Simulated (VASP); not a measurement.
# SnO in VASP: further runs

The runs below take SnO through single point, with PBE+D3(BJ).

Program: VASP 6.6.1. These are calculated values, not measurements. Logs are shortened: lines on timing, memory, paths and dates and some standing lists are left out, and cuts for length are marked.

## Step 1: The cell of the first run

The cell holds a slab with vacuum, 8 atoms: a = 3.936 Å, b = 3.377 Å, c = 22.828 Å, α = 90.00°, β = 90.00°, γ = 90.00°.

## Step 2: Single point, PBE+D3(BJ) (layers slid over each other)

Contents of INCAR:

```
SYSTEM = SnO
PREC     = Accurate       ! precision mode
ENCUT    = 520            ! plane-wave cutoff, eV
EDIFF    = 1E-6           ! SCF threshold, eV
ISMEAR   = 0              ! smearing method
SIGMA    = 0.05           ! smearing width, eV
LREAL    = .FALSE.        ! projectors in reciprocal space
LASPH    = .TRUE.         ! aspherical terms in the spheres
NELM     = 120            ! most SCF steps
ALGO     = Normal         ! electronic algorithm
ISIF     = 2              ! what is computed and relaxed
LWAVE    = .FALSE.        ! write WAVECAR
LCHARG   = .TRUE.         ! write CHGCAR
LDIPOL   = .TRUE.       
IDIPOL   = 3            
DIPOL    = 0.5 0.5 0.407
GGA      = PE             ! functional
IVDW     = 12             ! dispersion correction
LELF     = .TRUE.         ! ELF
LVHAR    = .TRUE.       
LVACPOTAV= .TRUE.       
NBANDS   = 50             ! bands
GGA_COMPAT= .FALSE.      
NELMDL   = -8
```

Contents of KPOINTS:

```
regular mesh
0
G
  7 8 1
  0 0 0
```

Contents of POSCAR:

```
SnO
1.0
    3.9359997327      0.0000000000      0.0000000000
    0.0000000000      3.3769184774      0.0000000000
    0.0000000000      0.0000000000     22.8281215840
Sn O
4 4
Direct
    0.1287938813      0.2500000000      0.3138261186
    0.6287938813      0.7500000000      0.1971252862
    1.2954605480      0.9166666667      0.6167008324
    0.7954605480      0.4166666667      0.5000000000
    0.4312061187      0.7500000000      0.2846485793
   -0.0687938813      0.2500000000      0.2263028255
    0.9930483106      0.4166666667      0.5875232931
    1.4930483106      0.9166666667      0.5291775393
```

Potentials or basis: VASP PAW PBE potentials, release 64 (Sn_d, O).

On the command line:

```bash
$ cat potpaw_PBE.64/Sn_d/POTCAR potpaw_PBE.64/O/POTCAR > POTCAR
$ mpirun -np 1 vasp_std > vasp.out
```

OUTCAR:

```text
SYSTEM = SnO
   PREC = Accurate
   ENCUT = 520
   EDIFF = 1E-6
   ISMEAR = 0
   LREAL = .FALSE.
   LASPH = .TRUE.
   NELM = 120
   ISIF = 2
   GGA = PE
   IVDW = 12
   NELMDL = -8
 IVDW          = 12

 ion  position               nearest neighbor table
   1  0.129  0.250  0.314-   6 2.14   5 2.17   5 2.17   2 3.72   2 3.72   2 3.72   2 3.72
   2  0.629  0.750  0.197-   5 2.14   6 2.17   6 2.17   1 3.72   1 3.72   1 3.72   1 3.72
   3  0.295  0.917  0.617-   8 2.14   7 2.17   7 2.17   4 3.72   4 3.72   4 3.72   4 3.72
   4  0.795  0.417  0.500-   7 2.14   8 2.17   8 2.17   3 3.72   3 3.72   3 3.72   3 3.72
   5  0.431  0.750  0.285-   2 2.14   1 2.17   1 2.17
   6  0.931  0.250  0.226-   1 2.14   2 2.17   2 2.17
   7  0.993  0.417  0.588-   4 2.14   3 2.17   3 2.17
   8  0.493  0.917  0.529-   3 2.14   4 2.17   4 2.17

  LATTYP: Found a simple orthorhombic cell.
 ALAT       =     3.3769184774
 B/A-ratio  =     1.1655595950
 C/A-ratio  =     6.7600452119

  Lattice vectors:

 A1 = (   0.0000000000,  -3.3769184774,   0.0000000000)
 A2 = (   3.9359997327,   0.0000000000,   0.0000000000)
 A3 = (   0.0000000000,   0.0000000000,  22.8281215840)

Analysis of symmetry for initial positions (statically):
=====================================================================
 Subroutine PRICEL returns:
 Original cell was already a primitive cell.

 Routine SETGRP: Setting up the symmetry group for a
 simple orthorhombic supercell.

 Subroutine GETGRP returns: Found  2 space group operations
 (whereof  1 operations were pure point group operations)
 out of a pool of  8 trial point group operations.

The static configuration has the point symmetry C_1 .
 The point group associated with its full space group is S_2 .

Analysis of symmetry for dynamics (positions and initial velocities):
=====================================================================
 Subroutine PRICEL returns:
 Original cell was already a primitive cell.

 Routine SETGRP: Setting up the symmetry group for a
 simple orthorhombic supercell.

 Subroutine GETGRP returns: Found  2 space group operations
 (whereof  1 operations were pure point group operations)
 out of a pool of  8 trial point group operations.

The dynamic configuration has the point symmetry C_1 .
 The point group associated with its full space group is S_2 .

 Subroutine INISYM returns: Found  2 space group operations
 (whereof  1 operations are pure point group operations),
 and found     1 'primitive' translations

----------------------------------------------------------------------------------------

                                     Primitive cell

  volume of cell :     303.4211

  direct lattice vectors                    reciprocal lattice vectors
     3.935999733  0.000000000  0.000000000     0.254065058  0.000000000  0.000000000
     0.000000000  3.376918477  0.000000000     0.000000000  0.296127966  0.000000000
     0.000000000  0.000000000 22.828121584     0.000000000  0.000000000  0.043805619

  length of vectors
     3.935999733  3.376918477 22.828121584     0.254065058  0.296127966  0.043805619

  position of ions in fractional coordinates (direct lattice)
     0.128793881  0.250000000  0.313826119
     0.628793881  0.750000000  0.197125286
     0.295460548  0.916666667  0.616700832
     0.795460548  0.416666667  0.500000000
     0.431206119  0.750000000  0.284648579
     0.931206119  0.250000000  0.226302825
     0.993048311  0.416666667  0.587523293
     0.493048311  0.916666667  0.529177539

  ion indices of the primitive-cell ions
   primitive index   ion index
                 1           1
                 2           2
                 3           3
                 4           4
                 5           5
                 6           6
                 7           7
                 8           8

----------------------------------------------------------------------------------------

 KPOINTS: regular mesh

Automatic generation of k-mesh.
 Grid dimensions read from file:
 generate k-points for:    7    8    1

 Generating k-lattice:

  Cartesian coordinates                     Fractional coordinates (reciprocal lattice)
     0.036295008  0.000000000  0.000000000     0.142857143  0.000000000  0.000000000
     0.000000000  0.037015996  0.000000000     0.000000000  0.125000000  0.000000000
     0.000000000  0.000000000  0.043805619     0.000000000  0.000000000  1.000000000

  Length of vectors
     0.036295008  0.037015996  0.043805619

  Shift w.r.t. Gamma in fractional coordinates (k-lattice)
     0.000000000  0.000000000  0.000000000

 Subroutine IBZKPT returns following result:
 ===========================================

 Found     29 irreducible k-points:

 Following reciprocal coordinates:
            Coordinates               Weight
  0.000000  0.000000  0.000000      1.000000
  0.142857  0.000000  0.000000      2.000000
  0.285714  0.000000  0.000000      2.000000
  0.428571  0.000000  0.000000      2.000000
  0.000000  0.125000  0.000000      2.000000
  0.142857  0.125000  0.000000      2.000000
[... 16 lines left out ...]
 -0.285714  0.375000  0.000000      2.000000
  0.428571  0.375000  0.000000      2.000000
 [... further k-points ...]
   k-points           NKPTS =     29   k-points in BZ     NKDIM =     29   number of bands    NBANDS=     50
   number of dos      NEDOS =    301   number of ions     NIONS =      8
   total plane-waves  NPLWV = 151200
   dimension x,y,z NGX =    30 NGY =   28 NGZ =  180
   dimension x,y,z NGXF=    60 NGYF=   56 NGZF=  360
   ions per type =               4   4
   NGX,Y,Z   is equivalent  to a cutoff of  12.67, 13.78, 13.11 a.u.
   NGXF,Y,Z  is equivalent  to a cutoff of  25.34, 27.57, 26.22 a.u.
 SYSTEM =  SnO
   PREC   = accura    normal or accurate (medium, high low for compatibility)
   ISTART =      0    job   : 0-new  1-cont  2-samecut
   ICHARG =      2    charge: 1-file 2-atom 10-const
   ISPIN  =      1    spin polarized calculation?
   LNONCOLLINEAR =      F non collinear calculations
   LSORBIT =      F    spin-orbit coupling
   LASPH  =      T    aspherical Exc in radial PAW
   ENCUT  =  520.0 eV  38.22 Ry    6.18 a.u.   7.32  6.28 42.45*2*pi/ulx,y,z
   NELM   =    120;   NELMIN=  2; NELMDL= -8     # of ELM steps
   EDIFF  = 0.1E-05   stopping-criterion for ELM
   LREAL  =      F    real-space projection
   EDIFFG = 0.1E-04   stopping-criterion for IOM
   NSW    =      0    number of steps for IOM
   IBRION =     -1    ionic relax: 0-MD 1-quasi-New 2-CG
   NFREE  =      0    steps in history (QN), initial steepest desc. (CG)
   ISIF   =      2    stress and relaxation
   ISYM   =      2    0-nonsym 1-usesym 2-fastsym
   POTIM  = 0.5000    time-step for ionic-motion
   TEBEG  =    0.0;   TEEND  =   0.0 temperature during run
   PSTRESS=    0.0 pullay stress
   NELECT =      80.0000    total number of electrons
   NUPDOWN=      -1.0000    fix difference up-down
   EMIN   =  10.00;   EMAX   =-10.00  energy-range for DOS
   EFERMI =   0.00;   METHOD = LEGACY
   ISMEAR =     0;   SIGMA  =   0.05  broadening in eV -4-tet -1-fermi 0-gaus
   EFERMI_NEDOS =   21; number of points for ismear=-14 and -15
   IALGO  =     38    algorithm
   IMIX   =      4    mixing-type and parameters
     AMIX     =   0.40;   BMIX     =  1.00
     AMIX_MAG =   1.60;   BMIX_MAG =  1.00
  volume/ion in A,a.u.               =      37.93       255.95
  Fermi-wavevector in a.u.,A,eV,Ry     =   1.049759  1.983757 14.993535  1.101994
  Thomas-Fermi vector in A             =   2.184735
   LORBIT       =      0    0 simple, 1 ext, 2 COOP (PROOUT), +10 PAW based schemes
   GGA     = PE    functional components
   LHFCALC =     F    Hartree Fock is set to
   AEXX    =    0.0000 exact exchange contribution
   IVDW    =    12    specifies the selected vdW correction
   LEPSILON=     F    determine dielectric tensor
   LRPA    =     F    only Hartree local field effects (RPA)
 non-spin polarized calculation
 Gauss-broadening in eV      SIGMA  =   0.05
  energy-cutoff  :      520.00
  volume of cell :      303.42
 maximum number of plane-waves:      8223
 NGX is ok and might be reduce to    30
   NGX = 15   NGY = 13   NGZ = 85

 dipolmoment           0.000000      0.000000      0.000064 electrons x Angstroem

 number of electron      80.0000013 magnetization

 dipolmoment           0.000000      0.000000     -0.000003 electrons x Angstroem

 Free energy of the ion-electron system (eV)
  ---------------------------------------------------
  ext. energy  EPLUGINS =         0.00000000
  ---------------------------------------------------
  free energy    TOTEN  =       -44.76208190 eV

  energy without entropy =      -44.76208190  energy(sigma->0) =      -44.76208190

 E-fermi :   0.1030     XC(G=0):  -5.5995

 val. band max:       -0.1493680273   @ k =   0.2857   0.3750   0.0000
 cond. band min:       2.1057888408   @ k =   0.0000   0.5000   0.0000
 fundamental gap:      2.2551568681
 Fermi energy:         0.1029932300

 k-point     1 :       0.0000    0.0000    0.0000
  band No.  band energies     occupation
      1     -20.8201      2.00000
      2     -20.8200      2.00000
      3     -20.5121      2.00000
      4     -20.5120      2.00000
      5     -20.4483      2.00000
      6     -20.4481      2.00000
[... 42 lines left out ...]
     49       5.8579      0.00000
     50       6.2043      0.00000

 k-point     2 :       0.1429    0.0000    0.0000
  band No.  band energies     occupation
      1     -20.8095      2.00000
      2     -20.8093      2.00000
      3     -20.5280      2.00000
      4     -20.5279      2.00000
      5     -20.4416      2.00000
      6     -20.4415      2.00000
[... 42 lines left out ...]
     49       5.9870      0.00000
     50       6.3060      0.00000

 k-point     3 :       0.2857    0.0000    0.0000
  band No.  band energies     occupation
      1     -20.7775      2.00000
      2     -20.7774      2.00000
      3     -20.5804      2.00000
      4     -20.5802      2.00000
      5     -20.4263      2.00000
      6     -20.4261      2.00000
[... 42 lines left out ...]
     49       6.0903      0.00000
     50       6.6656      0.00000

 k-point     4 :       0.4286    0.0000    0.0000
  band No.  band energies     occupation
      1     -20.7247      2.00000
      2     -20.7245      2.00000
      3     -20.6546      2.00000
      4     -20.6544      2.00000
      5     -20.4122      2.00000
      6     -20.4121      2.00000
[... 999 lines left out ...]
 k-point    23 :      -0.2857    0.3750    0.0000
  band No.  band energies     occupation
      1     -20.8099      2.00000
      2     -20.8099      2.00000
      3     -20.7503      2.00000
      4     -20.7501      2.00000
      5     -20.4111      2.00000
      6     -20.4109      2.00000
[... 42 lines left out ...]
     49       5.8487      0.00000
     50       6.2904      0.00000

 k-point    24 :       0.4286    0.3750    0.0000
  band No.  band energies     occupation
      1     -20.8044      2.00000
      2     -20.8042      2.00000
      3     -20.7831      2.00000
      4     -20.7831      2.00000
      5     -20.4164      2.00000
      6     -20.4162      2.00000
[... 42 lines left out ...]
     49       6.2028      0.00000
     50       6.5620      0.00000

 [... further k-points ...]

------------------------ aborting loop because EDIFF is reached ----------------------------------------

 Edisp (eV)   -1.31337

 E8    (eV) :    -0.5832

  FORCE on cell =-STRESS in cart. coord.  units (eV):
  Direction    XX          YY          ZZ          XY          YZ          ZX
  --------------------------------------------------------------------------------------
  -------------------------------------------------------------------------------------
  Total       0.08446     0.16351     0.00224    -0.04067     0.07426    -0.08244
  in kB       0.44596     0.86341     0.01182    -0.21475     0.39214    -0.43530
  external pressure =        0.44 kB  Pullay stress =        0.00 kB

 VOLUME and BASIS-vectors are now :
 -----------------------------------------------------------------------------
  energy-cutoff  :      520.00
  volume of cell :      303.42
      direct lattice vectors                 reciprocal lattice vectors
     3.935999733  0.000000000  0.000000000     0.254065058  0.000000000  0.000000000
     0.000000000  3.376918477  0.000000000     0.000000000  0.296127966  0.000000000
     0.000000000  0.000000000 22.828121584     0.000000000  0.000000000  0.043805619

 POSITION                                       TOTAL-FORCE (eV/Angst)
 -----------------------------------------------------------------------------------
      0.50693      0.84423      7.16406        -0.020790     -0.009224      0.123962
      2.47493      2.53269      4.50000        -0.027766     -0.001327     -0.072339
      1.16293      3.09551     14.07812         0.027766      0.001327      0.072339
      3.13093      1.40705     11.41406         0.020790      0.009224     -0.123962
      1.69723      2.53269      6.49799         0.044150     -0.007107      0.016580
      3.66523      0.84423      5.16607         0.023308      0.001879     -0.010458
      3.90864      1.40705     13.41205        -0.023308     -0.001879      0.010458
      1.94064      3.09551     12.08013        -0.044150      0.007107     -0.016580
 -----------------------------------------------------------------------------------
    total drift:                                0.000216      0.000157     -0.000238

  FREE ENERGIE OF THE ION-ELECTRON SYSTEM (eV)
  ---------------------------------------------------
  free  energy   TOTEN  =       -46.0754530452 eV

  energy  without entropy=      -46.0754530452  energy(sigma->0) =      -46.07545305

 vacuum level on the upper side and lower side of the slab         5.121         5.121
```

Wall time 27 min (1 thread of Intel Xeon 8259CL, shared host); peak memory 0.61 GiB.

Results:

- Free energy: -46.0755 eV
- Largest force: 0.126 eV/Å
- Band gap on the k mesh: 2.26 eV (least direct gap 2.36 eV)
- Dispersion energy per atom: -0.164 eV

Forces on the atoms (eV/Å):
```
Sn  -0.021 -0.009  0.124
Sn  -0.028 -0.001 -0.072
Sn   0.028  0.001  0.072
Sn   0.021  0.009 -0.124
O    0.044 -0.007  0.017
O    0.023  0.002 -0.010
O   -0.023 -0.002  0.010
O   -0.044  0.007 -0.017
```

Caveat: the cell differs from its parent crystal (layers slid over each other); spin-orbit coupling is left out, which moves the levels of the heavy elements.

## Step 3: Single point, PBE+D3(BJ) (layers slid over each other)

Contents of INCAR:

```
SYSTEM = SnO
ALGO = Normal
DIPOL = 0.5 0.5 0.407
EDIFF = 1E-6
ENCUT = 520
GGA = PE
GGA_COMPAT = .False.
IDIPOL = 3
ISIF = 2
ISMEAR = 0
IVDW = 12
LASPH = .True.
LCHARG = .False.
LDIPOL = .True.
LREAL = .False.
LWAVE = .False.
NBANDS = 50
NELM = 120
NELMDL = -8
PREC = Accurate
SIGMA = 0.05
```

Contents of KPOINTS:

```
k-points
0
Gamma
  7 8 1
  0 0 0
```

Contents of POSCAR:

```
SnO
1.0
    3.9359997327      0.0000000000      0.0000000000
    0.0000000000      3.3769184774      0.0000000000
    0.0000000000      0.0000000000     22.8281215840
Sn O
4 4
Direct
    0.1287938813      0.2500000000      0.3138261186
    0.6287938813      0.7500000000      0.1971252862
    1.4621272146      1.0833333333      0.6167008324
    0.9621272146      0.5833333333      0.5000000000
    0.4312061187      0.7500000000      0.2846485793
   -0.0687938813      0.2500000000      0.2263028255
    1.1597149772      0.5833333333      0.5875232931
    1.6597149772      1.0833333333      0.5291775393
```

Potentials or basis: VASP PAW PBE potentials, release 64 (Sn_d, O).

On the command line:

```bash
$ cat potpaw_PBE.64/Sn_d/POTCAR potpaw_PBE.64/O/POTCAR > POTCAR
$ mpirun -np 1 vasp_std > vasp.out
```

Run time: 24 min. Hardware: 1 thread of Intel Xeon 8259CL, shared host; peak memory 0.61 GiB.

The run converged. Its results:

```yaml
Free_energy: -46.0808 eV
Largest_force: 0.136 eV/Å
Band_gap_on_the_k_mesh: 2.24 eV (least direct gap 2.61 eV)
Dispersion_energy_per_atom: -0.164 eV
```

Forces on the atoms (eV/Å):
```
Sn  -0.033 -0.012  0.131
Sn  -0.027 -0.001 -0.074
Sn   0.027  0.001  0.074
Sn   0.033  0.012 -0.131
O    0.036 -0.009  0.025
O    0.024  0.002 -0.015
O   -0.024 -0.002  0.015
O   -0.036  0.009 -0.025
```

Levels at points of the mesh, in eV from the valence-band top:
```
           k point  band 36  band 37  band 38  band 39  band 40  band 41  band 42  band 43  band 44  band 45
(0.00, 0.00, 0.00)    -2.12    -1.50    -1.44    -0.55    -0.12     3.26     3.54     3.55     4.34     4.83
(0.00, 0.50, 0.00)    -2.08    -0.63    -0.39    -0.39    -0.24     2.37     2.52     2.56     2.70     6.06
```

Caveat: the cell differs from its parent crystal (layers slid over each other); spin-orbit coupling is left out, which moves the levels of the heavy elements.
